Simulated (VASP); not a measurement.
Runs of VASP 6.6.1 on Cu2O. The structure is that of space group Pn-3m (No. 224), or close to it. The cells are those of the table. 

```csv
cell,gap on the mesh (eV),pressure (GPa)
"a = 4.096, b = 4.254, c = 4.254 Å, 6 atoms",0.54,(b)
"a = 4.180, b = 4.233, c = 4.233 Å, 6 atoms",0.56,(c)
"a = 4.138, b = 4.262, c = 4.262 Å, 6 atoms",0.52,1.0
"a = 4.138, b = 4.243, c = 4.243 Å, 6 atoms",(a),2.2
```

Alike in all rows: level PBEsol; potentials or basis VASP PAW PBE potentials, release 64 (Cu, O); no spin polarisation; k mesh 8 × 8 × 8; cutoff (eV) 600.

Task: Estimate the missing entries.

Result: (a) 0.55; (b) 2.9; (c) 1.5.

Caveats: semilocal functionals underestimate gaps, and a narrow one can read as zero; the PAW data sets were made with another functional, which shifts forces and pressure a little.

A k mesh can miss the band edges.

Time and hardware: 4 timed runs behind this (PBEsol single point; inputs of 6 atoms) took 6.3 to 7.1 min of wall time each, on one MPI rank of virtual AMD Turin. Launch command: `mpirun -np 1 vasp_std > vasp.out`. The hosts were shared, so the times are rough.
